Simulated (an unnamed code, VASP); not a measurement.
Co: VASP beside the unnamed code

POSCAR

```
Co
1.0
    2.5070990100      0.0000000000      0.0000000000
   -1.2535495000      2.1712114300      0.0000000000
    0.0000000000      0.0000000000      4.0686000000
Co
2
Direct
    0.3333333300      0.6666666700      0.2500000000
    0.6666666700      0.3333333300      0.7500000000
```

INCAR.step1

```
SYSTEM = Co
PREC = Accurate
ENCUT = 520
ISMEAR = -1
SIGMA = 0.1
LREAL = .False.
LASPH = .True.
NELM = 150
ISPIN = 2
MAGMOM = 0.3 0.3
LMAXMIX = 4
NBANDS = 20
GGA = PE
ALGO = Normal
EDIFF = 1E-4
LWAVE = .True.
LCHARG = .False.
```

File INCAR.step2:

```
SYSTEM = Co
PREC = Accurate
ENCUT = 520
EDIFF = 1E-6
ISMEAR = -1
SIGMA = 0.1
LREAL = .False.
LASPH = .True.
NELM = 150
ALGO = Normal
ISIF = 2
LWAVE = .False.
LCHARG = .False.
ISPIN = 2
MAGMOM = 0.3 0.3
LORBIT = 11
LMAXMIX = 4
METAGGA = R2SCAN
LMIXTAU = .True.
NBANDS = 20
ISTART = 1
```

The input KPOINTS:

```
regular mesh
0
Gamma
  13 13 7
  0 0 0
```

Input for the unnamed code:

```yaml
crystal:
  lattice:
    - [2.50709901, 0.0, 0.0]
    - [-1.2535495, 2.17121143, 0.0]
    - [0.0, 0.0, 4.0686]
  atoms:
    - { symbol: Co, position: [0.33333333, 0.66666667, 0.25], spin: 0.3 }
    - { symbol: Co, position: [0.66666667, 0.33333333, 0.75], spin: 0.3 }
magnetization:
  spin_polarized: true
hamiltonian:
  xc: r2scan
  pseudopotentials: { kind: paw }
basis:
  ecutwfc: 500
kpoints:
  mp_grid: { grid: [13, 13, 7] }
scf:
  occupations: { method: fermi_dirac, width: 0.1 }
  lower_state_search: "off"
output:
  forces: true
  stress: true
```

Change from the starting cell: parallel moments scaled by 0.1, free total moment.

Alike in both runs: task single point; functional r2SCAN; k mesh 13 × 13 × 7; occupations fermi-dirac, width 0.1 eV; collinear spin.

```csv
,VASP,unnamed code
version,VASP 6.6.1,unnamed code
potentials or method,"VASP PAW PBE potentials, release 64 (Co)","PAW, plane waves, scalar-relativistic"
plane-wave cutoff (eV),520,500
valence electrons in the cell,18,34
```

The unnamed code gave:

```
pressure (GPa)                                                : -8.1
traceless stress, the component that is largest in VASP (GPa) : 0.44
net moment per atom (μB)                                      : 1.79
size of the moment on the site where the two differ most (μB) : 1.93
```

Task: Estimate VASP's values.

Result: Pressure (GPa): -8.2; traceless stress, the component that is largest in VASP (GPa): 0.44; net moment per atom (μB): 1.78; size of the moment on the site where the two differ most (μB): 1.85.

VASP's potentials were made for PBE, not for r2SCAN. Site moments also hang on the region over which each program counts them. VASP's potentials hold 18 valence electrons a cell and the unnamed code's 34, so a difference there can come from the potentials and not from the codes. The unnamed code's warnings: stability check not made.
